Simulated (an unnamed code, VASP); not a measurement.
Two plane-wave programs on Li2O

File INCAR:

```
PREC     = Accurate       # precision mode
ENCUT    = 750            # plane-wave cutoff, eV
EDIFF    = 1E-7           # SCF threshold, eV
ISMEAR   = 0              # smearing method
SIGMA    = 0.02           # smearing width, eV
LREAL    = F              # projectors in reciprocal space
LASPH    = T              # aspherical terms in the spheres
NELM     = 120            # most SCF steps
ALGO     = Normal         # electronic algorithm
ISIF     = 3              # what is computed and relaxed
LWAVE    = F              # write WAVECAR
LCHARG   = F              # write CHGCAR
IBRION   = 2              # ionic algorithm
NSW      = 100            # ionic steps
EDIFFG   = -0.002         # ionic threshold
GGA_COMPAT= F            
NELMIN   = 4
```

Contents of KPOINTS:

```
regular mesh
0
Gamma
  10 10 10
```

The input POSCAR:

```
Li2O
1.0
    0.0000000000      2.2459295822      2.2459295822
    2.2459295822      0.0000000000      2.2459295822
    2.2459295822      2.2459295822      0.0000000000
Li O
2 1
Direct
    0.2500000000      0.2500000000      0.2500000000
    0.7500000000      0.7500000000      0.7500000000
    0.0000000000      0.0000000000      0.0000000000
```

Input for the unnamed code:

```yaml
crystal:
  lattice:
    - [0.0, 2.2459295822, 2.2459295822]
    - [2.2459295822, 0.0, 2.2459295822]
    - [2.2459295822, 2.2459295822, 0.0]
  atoms:
    - { symbol: Li, position: [0.25, 0.25, 0.25] }
    - { symbol: Li, position: [0.75, 0.75, 0.75] }
    - { symbol: O, position: [0.0, 0.0, 0.0] }
basis:
  ecutwfc: 420
kpoints:
  mp_grid: { grid: [10, 10, 10] }
hamiltonian:
  xc: lda
  pseudopotentials: { kind: paw, paw: { folder: soft_1 } }
scf:
  occupations: { method: gaussian, width: 0.02 }
output:
  forces: true
  stress: true
  eigenvalues: true
relax:
  adjacent_minimum: "off"
  f_tol: 0.002
  max_steps: 80
  cell: { stress_tol: 0.02 }
```

Alike in both runs: task relaxation of cell and atoms; functional LDA; k mesh 10 × 10 × 10; occupations gaussian, width 0.02 eV; no spin polarisation.

```csv
,VASP,unnamed code
version,VASP 6.6.1,unnamed code
potentials or method,"VASP PAW LDA potentials, release 64 (Li_sv, O), cutoff 750 eV","scalar-relativistic, plane waves, PAW"
valence electrons in the cell,12,12
```

|  | VASP | unnamed code | unnamed code less VASP |
| --- | --- | --- | --- |
| gap on the k mesh at the Fermi level, each at its own relaxed structure (eV) | 4.96 | 4.96 | +0.008 |
| relaxed volume (Å³/atom) | 7.53 | 7.55 | +0.021 |
| relaxed cell length with the largest relative difference (Å) | 3.173 | 3.176 | +0.0030 |

LDA's correlation is that of Perdew and Zunger in VASP and of Perdew and Wang (1992) in the unnamed code.

Time and hardware:

|  | unnamed code | VASP |
| --- | --- | --- |
| wall time | 1.4 s | not given |
| run on | 2 threads | 1 core |
| processor | Intel Xeon Platinum 8375C (Ice Lake) | Intel Xeon 6975P-C |
| launch command | `dft run input.yaml --threads 2 --pin off --max-ram 5120MiB --backend cpu --events-out ev --progress --plain --runs-dir out` | `mpirun -np 1 vasp_std > vasp.out` |

Each run was timed once on a shared host, so it is rough. The unnamed code's time covers its whole relaxation, of 2 steps. The unnamed code was a development build. These times show the scale of the cost.
